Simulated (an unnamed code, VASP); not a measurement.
**TiSi2: VASP beside the unnamed code**

```
Ti Si
1.0
     0.00000    4.06234    4.20391
     2.35425    0.00000    4.20391
     2.35425    4.06234    0.00000
Ti Si
2 4
Direct
  0.75000 0.75000 0.75000
  0.50000 0.50000 0.50000
  0.08670 0.41330 0.08670
  0.41330 0.08670 0.41330
  0.16330 0.83670 0.16330
  0.83670 0.16330 0.83670
```

Change from the starting cell: volume scaled by 0.96, ions relaxed.

Alike in both runs: functional PBE; k mesh 13 × 13 × 13; occupations fermi-dirac, width 0.05 eV; no spin polarisation.

The unnamed code relaxed the structure, and its values are those at the end. VASP's run is a single point on that final structure, the one shown.

|  | VASP | unnamed code |
| --- | --- | --- |
| version | VASP 6.6.1 | unnamed code |
| potentials or method | VASP PAW PBE potentials, release 64 (Ti_sv, Si) | plane-wave PAW, scalar-relativistic |
| plane-wave cutoff (eV) | 520 | 420 |
| valence electrons in the cell | 40 | 40 |

|  | VASP | unnamed code | unnamed code less VASP |
| --- | --- | --- | --- |
| pressure (GPa) | 9.1 | 9.1 | +0.07 |
| rms of the force components (eV/Å) | 0.005 | 0.006 | +0.0004 |

The functional is the same, so the differences come from potentials, cutoffs and numerics. The unnamed code's warnings: stress scf threshold loose.

Time and hardware:

|  | VASP | unnamed code |
| --- | --- | --- |
| wall time | not given | 54 s |
| run on | 1 core | 1 thread |
| processor | Intel Xeon 8259CL | Intel Xeon Platinum 8488C (Sapphire Rapids) |
| launch command | `mpirun -np 1 vasp_std > vasp.out` | `dft run input.yaml --threads 1 --pin off --max-ram 3072MiB --backend cpu --events-out ev --progress --plain --runs-dir out` |

Each time is that of a single run on a shared host, so it is rough. The unnamed code's time covers its whole relaxation, of 2 steps. The unnamed code was a development build.
